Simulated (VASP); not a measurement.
# SiO2 (P4_2nm) in VASP: notebook, part 2 of 3

VASP 6.6.1.

### 4 Single point, r2SCAN

Input file POSCAR:

```
SiO2
1.0
    4.1854060871      0.0000000000      0.0000000000
    0.0000000000      4.1854060871      0.0000000000
    0.0000000000      0.0000000000      2.6687449852
Si O
2 4
Direct
    0.5000000000      0.5000000000      0.4531615045
    0.0000000000      0.0000000000     -0.0468384955
    0.6938852015      0.6938852015      0.0000000000
    0.1938852015      0.8061147985      0.5000000000
    0.3061147985      0.3061147985      0.0000000000
    0.8061147985      0.1938852015      0.5000000000
```

Input file INCAR.step1:

```
SYSTEM = SiO2
ALGO     = Normal         ! electronic algorithm
EDIFF    = 1E-4           ! SCF threshold, eV
ENCUT    = 520            ! plane-wave cutoff, eV
GGA      = PE             ! functional
ISMEAR   = 0              ! smearing method
LASPH    = .True.         ! aspherical terms in the spheres
LCHARG   = .False.        ! write CHGCAR
LREAL    = .False.        ! projectors in reciprocal space
LWAVE    = .True.         ! write WAVECAR
NBANDS   = 25             ! bands
NELM     = 100            ! most SCF steps
PREC     = Accurate       ! precision mode
SIGMA    = 0.05           ! smearing width, eV
```

Input file INCAR.step2:

```
SYSTEM = SiO2
ALGO     = Normal         ! electronic algorithm
EDIFF    = 1E-7           ! SCF threshold, eV
ENCUT    = 520            ! plane-wave cutoff, eV
ISIF     = 2              ! what is computed and relaxed
ISMEAR   = 0              ! smearing method
ISTART   = 1            
LASPH    = .True.         ! aspherical terms in the spheres
LCHARG   = .True.         ! write CHGCAR
LELF     = .True.         ! ELF
LMIXTAU  = .True.       
LREAL    = .False.        ! projectors in reciprocal space
LVHAR    = .True.       
LWAVE    = .False.        ! write WAVECAR
METAGGA  = R2SCAN         ! meta-GGA
NBANDS   = 25             ! bands
NELM     = 100            ! most SCF steps
PREC     = Accurate       ! precision mode
SIGMA    = 0.05           ! smearing width, eV
```

Input file KPOINTS:

```
k-points
0
Gamma
  6 6 8
  0 0 0
```

Potentials or basis: VASP PAW PBE potentials, release 64 (Si, O).

Launch:

```bash
cat potpaw_PBE.64/Si/POTCAR potpaw_PBE.64/O/POTCAR > POTCAR
cp INCAR.step1 INCAR
mpirun -np 1 vasp_std > vasp.out
cp INCAR.step2 INCAR
mpirun -np 1 vasp_std > vasp.out
```

OUTCAR:

```text
SYSTEM = SiO2
   EDIFF = 1E-7
   ENCUT = 520
   ISIF = 2
   ISMEAR = 0
   ISTART = 1
   LASPH = .True.
   LREAL = .False.
   METAGGA = R2SCAN
   NELM = 100
   PREC = Accurate

 ion  position               nearest neighbor table
   1  0.500  0.500  0.453-   3 1.67   5 1.67   4 1.82   6 1.82   3 1.86   5 1.86
   2  0.000  0.000  0.953-   4 1.67   6 1.67   5 1.82   3 1.82   4 1.86   6 1.86
   3  0.694  0.694  0.000-   1 1.67   2 1.82   1 1.86
   4  0.194  0.806  0.500-   2 1.67   1 1.82   2 1.86
   5  0.306  0.306  0.000-   1 1.67   2 1.82   1 1.86
   6  0.806  0.194  0.500-   2 1.67   1 1.82   2 1.86

  LATTYP: Found a simple tetragonal cell.
 ALAT       =     4.1854060871
 C/A-ratio  =     0.6376310756

  Lattice vectors:

 A1 = (   4.1854060871,   0.0000000000,   0.0000000000)
 A2 = (   0.0000000000,   4.1854060871,   0.0000000000)
 A3 = (   0.0000000000,   0.0000000000,   2.6687449852)

Analysis of symmetry for initial positions (statically):
=====================================================================
 Subroutine PRICEL returns:
 Original cell was already a primitive cell.

 Routine SETGRP: Setting up the symmetry group for a
 simple tetragonal supercell.

 Subroutine GETGRP returns: Found  8 space group operations
 (whereof  4 operations were pure point group operations)
 out of a pool of 16 trial point group operations.

The static configuration has the point symmetry C_2v.
 The point group associated with its full space group is C_4v.

Analysis of symmetry for dynamics (positions and initial velocities):
=====================================================================
 Subroutine PRICEL returns:
 Original cell was already a primitive cell.

 Routine SETGRP: Setting up the symmetry group for a
 simple tetragonal supercell.

 Subroutine GETGRP returns: Found  8 space group operations
 (whereof  4 operations were pure point group operations)
 out of a pool of 16 trial point group operations.

The dynamic configuration has the point symmetry C_2v.
 The point group associated with its full space group is C_4v.

 Subroutine INISYM returns: Found  8 space group operations
 (whereof  4 operations are pure point group operations),
 and found     1 'primitive' translations

----------------------------------------------------------------------------------------

                                     Primitive cell

  volume of cell :      46.7501

  direct lattice vectors                    reciprocal lattice vectors
     4.185406087  0.000000000  0.000000000     0.238925442  0.000000000  0.000000000
     0.000000000  4.185406087  0.000000000     0.000000000  0.238925442  0.000000000
     0.000000000  0.000000000  2.668744985     0.000000000  0.000000000  0.374707964

  length of vectors
     4.185406087  4.185406087  2.668744985     0.238925442  0.238925442  0.374707964

  position of ions in fractional coordinates (direct lattice)
     0.500000000  0.500000000  0.453161505
     0.000000000  0.000000000  0.953161505
     0.693885202  0.693885202  0.000000000
     0.193885202  0.806114798  0.500000000
     0.306114798  0.306114798  0.000000000
     0.806114798  0.193885202  0.500000000

  ion indices of the primitive-cell ions
[... 27 lines left out ...]
     0.000000000  0.000000000  0.000000000

 Subroutine IBZKPT returns following result:
 ===========================================

 Found     50 irreducible k-points:

 Following reciprocal coordinates:
            Coordinates               Weight
  0.000000  0.000000  0.000000      1.000000
  0.166667  0.000000  0.000000      4.000000
  0.333333  0.000000  0.000000      4.000000
  0.500000  0.000000  0.000000      2.000000
  0.166667  0.166667  0.000000      4.000000
  0.333333  0.166667  0.000000      8.000000
[... 16 lines left out ...]
  0.333333  0.000000  0.250000      8.000000
  0.500000  0.000000  0.250000      4.000000
 [... further k-points ...]
   k-points           NKPTS =     50   k-points in BZ     NKDIM =     50   number of bands    NBANDS=     25
   number of dos      NEDOS =    301   number of ions     NIONS =      6
   total plane-waves  NPLWV =  20480
   dimension x,y,z NGX =    32 NGY =   32 NGZ =   20
   dimension x,y,z NGXF=    64 NGYF=   64 NGZF=   40
   ions per type =               2   4
   NGX,Y,Z   is equivalent  to a cutoff of  12.71, 12.71, 12.46 a.u.
   NGXF,Y,Z  is equivalent  to a cutoff of  25.42, 25.42, 24.92 a.u.
 SYSTEM =  SiO2
   PREC   = accura    normal or accurate (medium, high low for compatibility)
   ISTART =      1    job   : 0-new  1-cont  2-samecut
   ICHARG =      0    charge: 1-file 2-atom 10-const
   ISPIN  =      1    spin polarized calculation?
   LNONCOLLINEAR =      F non collinear calculations
   LSORBIT =      F    spin-orbit coupling
   LASPH  =      T    aspherical Exc in radial PAW
   ENCUT  =  520.0 eV  38.22 Ry    6.18 a.u.   7.78  7.78  4.96*2*pi/ulx,y,z
   NELM   =    100;   NELMIN=  2; NELMDL=  0     # of ELM steps
   EDIFF  = 0.1E-06   stopping-criterion for ELM
   LREAL  =      F    real-space projection
   EDIFFG = 0.1E-05   stopping-criterion for IOM
   NSW    =      0    number of steps for IOM
   IBRION =     -1    ionic relax: 0-MD 1-quasi-New 2-CG
   NFREE  =      0    steps in history (QN), initial steepest desc. (CG)
   ISIF   =      2    stress and relaxation
   ISYM   =      2    0-nonsym 1-usesym 2-fastsym
   POTIM  = 0.5000    time-step for ionic-motion
   TEBEG  =    0.0;   TEEND  =   0.0 temperature during run
   PSTRESS=    0.0 pullay stress
   NELECT =      32.0000    total number of electrons
   NUPDOWN=      -1.0000    fix difference up-down
   EMIN   =  10.00;   EMAX   =-10.00  energy-range for DOS
   EFERMI =   0.00;   METHOD = LEGACY
   ISMEAR =     0;   SIGMA  =   0.05  broadening in eV -4-tet -1-fermi 0-gaus
   EFERMI_NEDOS =   21; number of points for ismear=-14 and -15
   IALGO  =     38    algorithm
   IMIX   =      4    mixing-type and parameters
     AMIX     =   0.40;   BMIX     =  1.00
     AMIX_MAG =   1.60;   BMIX_MAG =  1.00
  volume/ion in A,a.u.               =       7.79        52.58
  Fermi-wavevector in a.u.,A,eV,Ry     =   1.442771  2.726442 28.321725  2.081588
  Thomas-Fermi vector in A             =   2.561254
   LORBIT       =      0    0 simple, 1 ext, 2 COOP (PROOUT), +10 PAW based schemes
   METAGGA = R2SCAN    functional components
   LHFCALC =     F    Hartree Fock is set to
   AEXX    =    0.0000 exact exchange contribution
   IVDW    =     0    specifies the selected vdW correction
   LEPSILON=     F    determine dielectric tensor
   LRPA    =     F    only Hartree local field effects (RPA)
 non-spin polarized calculation
 Gauss-broadening in eV      SIGMA  =   0.05
  energy-cutoff  :      520.00
  volume of cell :       46.75
 maximum number of plane-waves:      1282
 NGX is ok and might be reduce to    32

 number of electron      31.9999977 magnetization

 Free energy of the ion-electron system (eV)
  ---------------------------------------------------
  ext. energy  EPLUGINS =         0.00000000
  ---------------------------------------------------
  free energy    TOTEN  =       -58.40540083 eV

  energy without entropy =      -58.40540083  energy(sigma->0) =      -58.40540083

 E-fermi :   8.0369     XC(G=0): -12.8592

 val. band max:        7.7420925948   @ k =   0.0000   0.0000   0.0000
 cond. band min:      14.1338563554   @ k =   0.0000   0.0000   0.0000
 fundamental gap:      6.3917637606
 Fermi energy:         8.0369100963

 k-point     1 :       0.0000    0.0000    0.0000
  band No.  band energies     occupation
      1     -15.7783      2.00000
      2     -12.2124      2.00000
      3     -12.2124      2.00000
      4     -11.9734      2.00000
      5      -3.2303      2.00000
      6       1.1780      2.00000
[... 661 lines left out ...]
     24      21.9234      0.00000
     25      22.6504      0.00000

 [... further k-points ...]
[... 5 lines left out ...]
  --------------------------------------------------------------------------------------
  -------------------------------------------------------------------------------------
  Total        1.0706969      1.0706969      2.0865647      0.0000000      0.0000000      0.0000000
  in kB       36.6939815     36.6939815     71.5089105      0.0000000      0.0000000      0.0000000
  external PRESSURE =      48.2989578 kB  Pullay stress =       0.0000000 kB

 VOLUME and BASIS-vectors are now :
 -----------------------------------------------------------------------------
  energy-cutoff  :      520.00
  volume of cell :       46.75
      direct lattice vectors                 reciprocal lattice vectors
     4.185406087  0.000000000  0.000000000     0.238925442  0.000000000  0.000000000
     0.000000000  4.185406087  0.000000000     0.000000000  0.238925442  0.000000000
     0.000000000  0.000000000  2.668744985     0.000000000  0.000000000  0.374707964

 POSITION                                       TOTAL-FORCE (eV/Angst)
 -----------------------------------------------------------------------------------
      2.09270      2.09270      1.20937        -0.000000      0.000000      3.068158
      0.00000      0.00000      2.54374        -0.000000      0.000000      3.068158
      2.90419      2.90419      0.00000         0.405832      0.405832     -1.534079
      0.81149      3.37392      1.33437         0.405832     -0.405832     -1.534079
      1.28121      1.28121      0.00000        -0.405832     -0.405832     -1.534079
      3.37392      0.81149      1.33437        -0.405832      0.405832     -1.534079
 -----------------------------------------------------------------------------------
    total drift:                                0.000000     -0.000000      0.000958

  FREE ENERGIE OF THE ION-ELECTRON SYSTEM (eV)
  ---------------------------------------------------
  free  energy   TOTEN  =       -58.4054008288 eV

  energy  without entropy=      -58.4054008288  energy(sigma->0) =      -58.40540083
```

It took 1.7 min on 1 thread of AMD EPYC 9R45 (Zen 5), shared host; peak memory 0.15 GiB.

Results:

| Property | Result |
| --- | --- |
| Free energy | -58.4054 eV |
| Pressure | 4.8 GPa |
| Largest force | 3.068 eV/Å |
| Band gap on the k mesh | 6.39 eV |

Forces on the atoms (eV/Å):
```
Si   0.000  0.000  3.068
Si   0.000  0.000  3.068
O    0.406  0.406 -1.534
O    0.406 -0.406 -1.534
O   -0.406 -0.406 -1.534
O   -0.406  0.406 -1.534
```

Levels at points of the mesh, in eV from the valence-band top:
| k point | band 14 | band 15 | band 16 | band 17 | band 18 | band 19 |
| --- | --- | --- | --- | --- | --- | --- |
| (0.00, 0.00, 0.00) | -0.87 | -0.87 | 0.00 | 6.39 | 7.46 | 9.48 |
| (0.50, 0.00, 0.00) | -2.53 | -1.08 | -1.08 | 8.52 | 8.52 | 10.05 |
| (0.50, 0.50, 0.00) | -2.58 | -2.32 | -2.32 | 8.17 | 8.17 | 11.04 |
| (0.00, 0.00, 0.50) | -3.10 | -2.71 | -2.71 | 9.98 | 9.98 | 13.78 |
| (0.50, 0.00, 0.50) | -2.29 | -1.79 | -1.79 | 9.72 | 9.72 | 10.94 |
| (0.50, 0.50, 0.50) | -1.76 | -1.70 | -1.50 | 7.85 | 8.37 | 11.96 |

Caveat: the cell differs from its parent crystal (all Si atoms moved +0.125 Å, as atom 1 towards its neighbour atom 1 (Si) at 2.669 Å); the cell stands under pressure; the PAW data sets were made with another functional, which shifts forces and pressure a little.

### 5 Single point, r2SCAN

Changes to POSCAR since step 4:

```diff
@@ -8,4 +8,4 @@
 Direct
-    0.5000000000      0.5000000000      0.4531615045
-    0.0000000000      0.0000000000     -0.0468384955
+    0.5000000000      0.5000000000      0.4718969027
+    0.0000000000      0.0000000000     -0.0281030973
     0.6938852015      0.6938852015      0.0000000000
```

Input file INCAR.step1:

```
SYSTEM = SiO2
PREC = Accurate
ENCUT = 520
ISMEAR = 0
SIGMA = 0.05
LREAL = .FALSE.
LASPH = .TRUE.
NELM = 100
NBANDS = 25
GGA = PE
ALGO = Normal
EDIFF = 1E-4
LWAVE = .TRUE.
LCHARG = .FALSE.
```

Input file INCAR.step2:

```
SYSTEM = SiO2
PREC = Accurate
ENCUT = 520
EDIFF = 1E-7
ISMEAR = 0
SIGMA = 0.05
LREAL = .FALSE.
LASPH = .TRUE.
NELM = 100
ALGO = Normal
ISIF = 2
LWAVE = .FALSE.
LCHARG = .FALSE.
METAGGA = R2SCAN
LMIXTAU = .TRUE.
NBANDS = 25
ISTART = 1
```

Input file KPOINTS:

```
Automatic mesh
0
G
  6 6 8
  0 0 0
```

Launch:

```bash
cat potpaw_PBE.64/Si/POTCAR potpaw_PBE.64/O/POTCAR > POTCAR
cp INCAR.step1 INCAR
mpirun -np 1 vasp_std > vasp.out
cp INCAR.step2 INCAR
mpirun -np 1 vasp_std > vasp.out
```

Wall time 1.9 min (1 thread of AMD EPYC 9R45 (Zen 5), shared host); peak memory 0.15 GiB.

Results (log left out):

- Free energy: -58.6495 eV
- Pressure: 2.0 GPa
- Largest force: 1.820 eV/Å
- Band gap on the k mesh: 6.46 eV

Forces on the atoms (eV/Å):
```
Si   0.000  0.000  1.820
Si   0.000  0.000  1.820
O    0.156  0.156 -0.910
O    0.156 -0.156 -0.910
O   -0.156 -0.156 -0.910
O   -0.156  0.156 -0.910
```

Stress tensor (GPa, compression positive):
```
1.37 0.00 0.00
0.00 1.37 0.00
0.00 0.00 3.25
```

Levels at points of the mesh, in eV from the valence-band top:
```
           k point  band 14  band 15  band 16  band 17  band 18  band 19
(0.00, 0.00, 0.00)    -0.88    -0.88     0.00     6.46     7.57     9.48
(0.50, 0.00, 0.00)    -2.64    -1.08    -1.08     8.63     8.63    10.05
(0.50, 0.50, 0.00)    -2.65    -2.32    -2.32     8.31     8.31    11.04
(0.00, 0.00, 0.50)    -3.10    -2.71    -2.71    10.08    10.08    13.76
(0.50, 0.00, 0.50)    -2.30    -1.80    -1.80     9.78     9.78    10.90
(0.50, 0.50, 0.50)    -1.78    -1.66    -1.54     7.97     8.30    11.98
```

Caveat: the cell differs from its parent crystal (all Si atoms moved +0.075 Å, as atom 1 towards its neighbour atom 1 (Si) at 2.669 Å); the PAW data sets were made with another functional, which shifts forces and pressure a little. A k mesh can miss the band edges.

[end of part 2 of 3]
